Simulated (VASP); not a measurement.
# NbC in VASP: further runs

NbC is run at these levels: PBE; tasks: single point.

Everything below comes from runs of VASP 6.6.1. Logs are shortened: lines on timing, memory, paths and dates and some standing lists are left out, and cuts for length are marked.

### 1 The cell of the first run

The cell holds a wire with vacuum, 16 atoms: a = 15.700 Å, b = 13.800 Å, c = 4.309 Å, α = 90.00°, β = 90.00°, γ = 90.00°.

### 2 Single point, PBE

Input file INCAR:

```
ALGO = Normal
EDIFF = 1E-6
ENCUT = 520
GGA = PE
GGA_COMPAT = False
ISIF = 2
ISMEAR = 0
LASPH = True
LCHARG = False
LREAL = False
LWAVE = False
NBANDS = 82
NELM = 120
PREC = Accurate
SIGMA = 0.05
```

Input file KPOINTS:

```
k-points
0
Gamma
  1 1 8
```

Input file POSCAR:

```
NbC
1.0
   15.7000000000      0.0000000000      0.0000000000
    0.0000000000     13.8000000000      0.0000000000
    0.0000000000      0.0000000000      4.3086408012
Nb C
8 8
Direct
    0.2896637122      0.5000000000      0.0000000000
    0.5825491925      0.5000000000      0.0000000000
    0.5657573597      0.3487753245      0.5000000000
    0.5657573597      0.6512246755      0.5000000000
    0.4174508075      0.5000000000      0.5000000000
    0.7103362878      0.5000000000      0.5000000000
    0.4342426403      0.3487753245      0.0000000000
    0.4342426403      0.6512246755      0.0000000000
    0.4257886765      0.5000000000      0.0000000000
    0.7147016660      0.5000000000      0.0000000000
    0.4360740341      0.3343909970      0.5000000000
    0.4360740341      0.6656090030      0.5000000000
    0.2852983340      0.5000000000      0.5000000000
    0.5742113235      0.5000000000      0.5000000000
    0.5639259659      0.3343909970      0.0000000000
    0.5639259659      0.6656090030      0.0000000000
```

Potentials or basis: VASP PAW PBE potentials, release 64 (Nb_sv, C).

Started as:

```bash
> cat potpaw_PBE.64/Nb_sv/POTCAR potpaw_PBE.64/C/POTCAR > POTCAR
> mpirun -np 1 vasp_std > vasp.out
```

OUTCAR:

```text
EDIFF = 1E-6
   ENCUT = 520
   GGA = PE
   ISIF = 2
   ISMEAR = 0
   LASPH = True
   LREAL = False
   NELM = 120
   PREC = Accurate

 ion  position               nearest neighbor table
   1  0.290  0.500  0.000-   9 2.14  13 2.16  13 2.16   5 2.94   5 2.94
   2  0.583  0.500  0.000-  10 2.07  14 2.16  14 2.16  16 2.30  15 2.30   9 2.46   6 2.94   6 2.94
                             3 3.01   4 3.01   3 3.01   4 3.01
   3  0.566  0.349  0.500-  11 2.05  14 2.09  15 2.16  15 2.16   7 2.98   7 2.98   2 3.01   2 3.01

   4  0.566  0.651  0.500-  12 2.05  14 2.09  16 2.16  16 2.16   8 2.98   8 2.98   2 3.01   2 3.01

   5  0.417  0.500  0.500-  13 2.07   9 2.16   9 2.16  11 2.30  12 2.30  14 2.46   1 2.94   1 2.94
                             8 3.01   7 3.01   8 3.01   7 3.01
   6  0.710  0.500  0.500-  14 2.14  10 2.16  10 2.16   2 2.94   2 2.94
   7  0.434  0.349  0.000-  15 2.05   9 2.09  11 2.16  11 2.16   3 2.98   3 2.98   5 3.01   5 3.01

   8  0.434  0.651  0.000-  16 2.05   9 2.09  12 2.16  12 2.16   4 2.98   4 2.98   5 3.01   5 3.01

   9  0.426  0.500  0.000-   7 2.09   8 2.09   1 2.14   5 2.16   5 2.16   2 2.46
  10  0.715  0.500  0.000-   2 2.07   6 2.16   6 2.16
  11  0.436  0.334  0.500-   3 2.05   7 2.16   7 2.16   5 2.30
  12  0.436  0.666  0.500-   4 2.05   8 2.16   8 2.16   5 2.30
  13  0.285  0.500  0.500-   5 2.07   1 2.16   1 2.16
  14  0.574  0.500  0.500-   3 2.09   4 2.09   6 2.14   2 2.16   2 2.16   5 2.46
  15  0.564  0.334  0.000-   7 2.05   3 2.16   3 2.16   2 2.30
  16  0.564  0.666  0.000-   8 2.05   4 2.16   4 2.16   2 2.30

  LATTYP: Found a simple orthorhombic cell.
 ALAT       =     4.3086408012
 B/A-ratio  =     3.2028662023
 C/A-ratio  =     3.6438405345

  Lattice vectors:

 A1 = (   0.0000000000,   0.0000000000,  -4.3086408012)
 A2 = (   0.0000000000,  13.8000000000,   0.0000000000)
 A3 = (  15.7000000000,   0.0000000000,   0.0000000000)

Analysis of symmetry for initial positions (statically):
=====================================================================
 Subroutine PRICEL returns:
 Original cell was already a primitive cell.

 Routine SETGRP: Setting up the symmetry group for a
 simple orthorhombic supercell.

 Subroutine GETGRP returns: Found  8 space group operations
 (whereof  4 operations were pure point group operations)
 out of a pool of  8 trial point group operations.

The static configuration has the point symmetry C_2v.
 The point group associated with its full space group is D_2h.

Analysis of symmetry for dynamics (positions and initial velocities):
=====================================================================
 Subroutine PRICEL returns:
 Original cell was already a primitive cell.

 Routine SETGRP: Setting up the symmetry group for a
 simple orthorhombic supercell.

 Subroutine GETGRP returns: Found  8 space group operations
 (whereof  4 operations were pure point group operations)
 out of a pool of  8 trial point group operations.

The dynamic configuration has the point symmetry C_2v.
 The point group associated with its full space group is D_2h.

 Subroutine INISYM returns: Found  8 space group operations
 (whereof  4 operations are pure point group operations),
 and found     1 'primitive' translations

----------------------------------------------------------------------------------------

                                     Primitive cell

  volume of cell :     933.5101

  direct lattice vectors                    reciprocal lattice vectors
    15.700000000  0.000000000  0.000000000     0.063694268  0.000000000  0.000000000
     0.000000000 13.800000000  0.000000000     0.000000000  0.072463768  0.000000000
     0.000000000  0.000000000  4.308640801     0.000000000  0.000000000  0.232091754

  length of vectors
    15.700000000 13.800000000  4.308640801     0.063694268  0.072463768  0.232091754

  position of ions in fractional coordinates (direct lattice)
     0.289663712  0.500000000  0.000000000
     0.582549192  0.500000000  0.000000000
     0.565757360  0.348775324  0.500000000
     0.565757360  0.651224676  0.500000000
     0.417450808  0.500000000  0.500000000
     0.710336288  0.500000000  0.500000000
[... 8 lines left out ...]
     0.563925966  0.334390997  0.000000000
     0.563925966  0.665609003  0.000000000

  ion indices of the primitive-cell ions
   primitive index   ion index
                 1           1
                 2           2
                 3           3
                 4           4
                 5           5
                 6           6
[... 8 lines left out ...]
                15          15
                16          16

----------------------------------------------------------------------------------------

 KPOINTS: k-points

Automatic generation of k-mesh.
 Grid dimensions read from file:
 generate k-points for:    1    1    8

 Generating k-lattice:

  Cartesian coordinates                     Fractional coordinates (reciprocal lattice)
     0.063694268  0.000000000  0.000000000     1.000000000  0.000000000  0.000000000
     0.000000000  0.072463768  0.000000000     0.000000000  1.000000000  0.000000000
     0.000000000  0.000000000  0.029011469     0.000000000  0.000000000  0.125000000

  Length of vectors
     0.063694268  0.072463768  0.029011469

  Shift w.r.t. Gamma in fractional coordinates (k-lattice)
     0.000000000  0.000000000  0.000000000

 Subroutine IBZKPT returns following result:
 ===========================================

 Found      5 irreducible k-points:

 Following reciprocal coordinates:
            Coordinates               Weight
  0.000000  0.000000  0.000000      1.000000
  0.000000  0.000000  0.125000      2.000000
  0.000000  0.000000  0.250000      2.000000
  0.000000  0.000000  0.375000      2.000000
  0.000000  0.000000  0.500000      1.000000
   k-points           NKPTS =      5   k-points in BZ     NKDIM =      5   number of bands    NBANDS=     82
   number of dos      NEDOS =    301   number of ions     NIONS =     16
   total plane-waves  NPLWV = 414720
   dimension x,y,z NGX =   120 NGY =  108 NGZ =   32
   dimension x,y,z NGXF=   240 NGYF=  216 NGZF=   64
   ions per type =               8   8
   NGX,Y,Z   is equivalent  to a cutoff of  12.71, 13.01, 12.35 a.u.
   NGXF,Y,Z  is equivalent  to a cutoff of  25.41, 26.02, 24.69 a.u.
 SYSTEM =  unknown system
   PREC   = accura    normal or accurate (medium, high low for compatibility)
   ISTART =      0    job   : 0-new  1-cont  2-samecut
   ICHARG =      2    charge: 1-file 2-atom 10-const
   ISPIN  =      1    spin polarized calculation?
   LNONCOLLINEAR =      F non collinear calculations
   LSORBIT =      F    spin-orbit coupling
   LASPH  =      T    aspherical Exc in radial PAW
   ENCUT  =  520.0 eV  38.22 Ry    6.18 a.u.  29.19 25.66  8.01*2*pi/ulx,y,z
   NELM   =    120;   NELMIN=  2; NELMDL= -5     # of ELM steps
   EDIFF  = 0.1E-05   stopping-criterion for ELM
   LREAL  =      F    real-space projection
   EDIFFG = 0.1E-04   stopping-criterion for IOM
   NSW    =      0    number of steps for IOM
   IBRION =     -1    ionic relax: 0-MD 1-quasi-New 2-CG
   NFREE  =      0    steps in history (QN), initial steepest desc. (CG)
   ISIF   =      2    stress and relaxation
   ISYM   =      2    0-nonsym 1-usesym 2-fastsym
   POTIM  = 0.5000    time-step for ionic-motion
   TEBEG  =    0.0;   TEEND  =   0.0 temperature during run
   PSTRESS=    0.0 pullay stress
   NELECT =     136.0000    total number of electrons
   NUPDOWN=      -1.0000    fix difference up-down
   EMIN   =  10.00;   EMAX   =-10.00  energy-range for DOS
   EFERMI =   0.00;   METHOD = LEGACY
   ISMEAR =     0;   SIGMA  =   0.05  broadening in eV -4-tet -1-fermi 0-gaus
   EFERMI_NEDOS =   21; number of points for ismear=-14 and -15
   IALGO  =     38    algorithm
   IMIX   =      4    mixing-type and parameters
     AMIX     =   0.40;   BMIX     =  1.00
     AMIX_MAG =   1.60;   BMIX_MAG =  1.00
  volume/ion in A,a.u.               =      58.34       393.73
  Fermi-wavevector in a.u.,A,eV,Ry     =   0.861420  1.627847 10.096120  0.742044
  Thomas-Fermi vector in A             =   1.979071
   LORBIT       =      0    0 simple, 1 ext, 2 COOP (PROOUT), +10 PAW based schemes
   GGA     = PE    functional components
   LHFCALC =     F    Hartree Fock is set to
   AEXX    =    0.0000 exact exchange contribution
   IVDW    =     0    specifies the selected vdW correction
   LEPSILON=     F    determine dielectric tensor
   LRPA    =     F    only Hartree local field effects (RPA)
 non-spin polarized calculation
 Gauss-broadening in eV      SIGMA  =   0.05
  energy-cutoff  :      520.00
  volume of cell :      933.51
 maximum number of plane-waves:     25188
 NGX is ok and might be reduce to   120
   NGX = 59   NGY = 51   NGZ = 17

 number of electron     135.9999997 magnetization

 Free energy of the ion-electron system (eV)
  ---------------------------------------------------
  ext. energy  EPLUGINS =         0.00000000
  ---------------------------------------------------
  free energy    TOTEN  =      -145.43187180 eV

  energy without entropy =     -145.40997428  energy(sigma->0) =     -145.42092304

 E-fermi :  -0.9316     XC(G=0):  -3.8007

 val. band max:       -0.9747124859   @ k =   0.0000   0.0000   0.3750
 cond. band min:      -0.9223605117   @ k =   0.0000   0.0000   0.3750
 fundamental gap:      0.0523519741
 Fermi energy:        -0.9316002395

 k-point     1 :       0.0000    0.0000    0.0000
  band No.  band energies     occupation
      1     -56.0716      2.00000
      2     -56.0243      2.00000
      3     -55.9822      2.00000
      4     -55.9396      2.00000
      5     -55.9104      2.00000
      6     -55.9017      2.00000
[... 72 lines left out ...]
     79       0.4131      0.00000
     80       0.7830      0.00000

 k-point     2 :       0.0000    0.0000    0.1250
  band No.  band energies     occupation
      1     -56.0662      2.00000
      2     -56.0215      2.00000
      3     -55.9794      2.00000
      4     -55.9401      2.00000
      5     -55.9131      2.00000
      6     -55.9066      2.00000
[... 72 lines left out ...]
     79       0.5221      0.00000
     80       0.7434      0.00000

 k-point     3 :       0.0000    0.0000    0.2500
  band No.  band energies     occupation
      1     -56.0512      2.00000
      2     -56.0146      2.00000
      3     -55.9716      2.00000
      4     -55.9421      2.00000
      5     -55.9208      2.00000
      6     -55.9202      2.00000
[... 72 lines left out ...]
     79       0.7654      0.00000
     80       0.9517      0.00000

 k-point     4 :       0.0000    0.0000    0.3750
  band No.  band energies     occupation
      1     -56.0304      2.00000
      2     -56.0081      2.00000
      3     -55.9598      2.00000
      4     -55.9460      2.00000
      5     -55.9375      2.00000
      6     -55.9323      2.00000
[... 72 lines left out ...]
     79       1.0091      0.00000
     80       1.0991      0.00000

 k-point     5 :       0.0000    0.0000    0.5000
  band No.  band energies     occupation
      1     -56.0123      2.00000
      2     -56.0123      2.00000
      3     -55.9475      2.00000
      4     -55.9475      2.00000
      5     -55.9460      2.00000
      6     -55.9460      2.00000
[... 72 lines left out ...]
     79       1.3793      0.00000
     80       1.3793      0.00000
 [bands above 80 left out]

------------------------ aborting loop because EDIFF is reached ----------------------------------------

  FORCE on cell =-STRESS in cart. coord.  units (eV):
  Direction    XX          YY          ZZ          XY          YZ          ZX
  --------------------------------------------------------------------------------------
  -------------------------------------------------------------------------------------
  Total       -0.4731931     -0.3736918     -0.6018113      0.0000000      0.0000000      0.0000000
  in kB       -0.8121383     -0.6413647     -1.0328849      0.0000000      0.0000000      0.0000000
  external PRESSURE =      -0.8287960 kB  Pullay stress =       0.0000000 kB

 VOLUME and BASIS-vectors are now :
 -----------------------------------------------------------------------------
  energy-cutoff  :      520.00
  volume of cell :      933.51
      direct lattice vectors                 reciprocal lattice vectors
    15.700000000  0.000000000  0.000000000     0.063694268  0.000000000  0.000000000
     0.000000000 13.800000000  0.000000000     0.000000000  0.072463768  0.000000000
     0.000000000  0.000000000  4.308640801     0.000000000  0.000000000  0.232091754

 POSITION                                       TOTAL-FORCE (eV/Angst)
 -----------------------------------------------------------------------------------
      4.54772      6.90000      0.00000         0.022507      0.000000     -0.000000
      9.14602      6.90000      0.00000         0.012710      0.000000     -0.000000
      8.88239      4.81310      2.15432        -0.014084      0.017266      0.000000
      8.88239      8.98690      2.15432        -0.014084     -0.017266     -0.000000
      6.55398      6.90000      2.15432        -0.012710      0.000000     -0.000000
     11.15228      6.90000      2.15432        -0.022507      0.000000     -0.000000
[... 8 lines left out ...]
      8.85364      4.61460      0.00000        -0.011122      0.013510     -0.000000
      8.85364      9.18540      0.00000        -0.011122     -0.013510      0.000000
 -----------------------------------------------------------------------------------
    total drift:                               -0.000000     -0.000000     -0.000000

  FREE ENERGIE OF THE ION-ELECTRON SYSTEM (eV)
  ---------------------------------------------------
  free  energy   TOTEN  =      -145.4318717959 eV

  energy  without entropy=     -145.4099742793  energy(sigma->0) =     -145.42092304
```

Wall time 12 min (1 thread of Intel Xeon 6975P-C (Granite Rapids), shared host); peak memory 0.88 GiB.

Results:

* Free energy: -145.4319 eV
* Largest force: 0.023 eV/Å
* Band gap on the k mesh: zero (band 68 reaches -0.92 eV, above the bottom of band 69 at -1.01 eV)

Forces in eV/Å, atoms in the order of the input:
```
Nb   0.023  0.000  0.000
Nb   0.013  0.000  0.000
Nb  -0.014  0.017  0.000
Nb  -0.014 -0.017  0.000
Nb  -0.013  0.000  0.000
Nb  -0.023  0.000  0.000
Nb   0.014  0.017  0.000
Nb   0.014 -0.017  0.000
C    0.012  0.000  0.000
C   -0.014  0.000  0.000
C    0.011  0.014  0.000
C    0.011 -0.014  0.000
C    0.014  0.000  0.000
C   -0.012  0.000  0.000
C   -0.011  0.014  0.000
C   -0.011 -0.014  0.000
```

[end of part 1 of 2]
